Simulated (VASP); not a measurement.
Here is a VASP 6.6.1 calculation.

File INCAR:

```
SYSTEM = La
PREC     = Accurate       ! precision mode
ENCUT    = 520            ! plane-wave cutoff, eV
EDIFF    = 1E-7           ! SCF threshold, eV
ISMEAR   = -1             ! smearing method
SIGMA    = 0.1            ! smearing width, eV
LREAL    = .FALSE.        ! projectors in reciprocal space
LASPH    = .TRUE.         ! aspherical terms in the spheres
NELM     = 60             ! most SCF steps
ALGO     = Normal         ! electronic algorithm
ISIF     = 2              ! what is computed and relaxed
LWAVE    = .FALSE.        ! write WAVECAR
LCHARG   = .FALSE.        ! write CHGCAR
GGA      = RP             ! functional
NBANDS   = 12             ! bands
```

File KPOINTS:

```
regular mesh
0
G
  12 12 12
  0 0 0
```

POSCAR

```
La
1.0
   -2.1530490936      2.1530490936      2.1530490936
    2.1530490936     -2.1530490936      2.1530490936
    2.1530490936      2.1530490936     -2.1530490936
La
1
Direct
    0.0000000000      0.0000000000      0.0000000000
```

Potentials or basis: VASP PAW PBE potentials, release 64 (La).

Run with:

```bash
$ cat potpaw_PBE.64/La/POTCAR > POTCAR
$ mpirun -np 1 vasp_std > vasp.out
```

Q: Estimate the band gap on the k mesh.

A: Zero (an odd number of electrons rules out a gap without spin polarisation).

Q: What does it give for the pressure?

A: 0.0 GPa.

Caveat: the PAW data sets were made with another functional, which shifts forces and pressure a little; spin-orbit coupling is left out, which moves the levels of the heavy elements.

Time and hardware: the RPBE single point behind this took 94 s of wall time on one MPI rank of Intel Xeon Platinum 8259CL (Skylake/Cascade Lake). The host was shared with other jobs, which can slow a run.
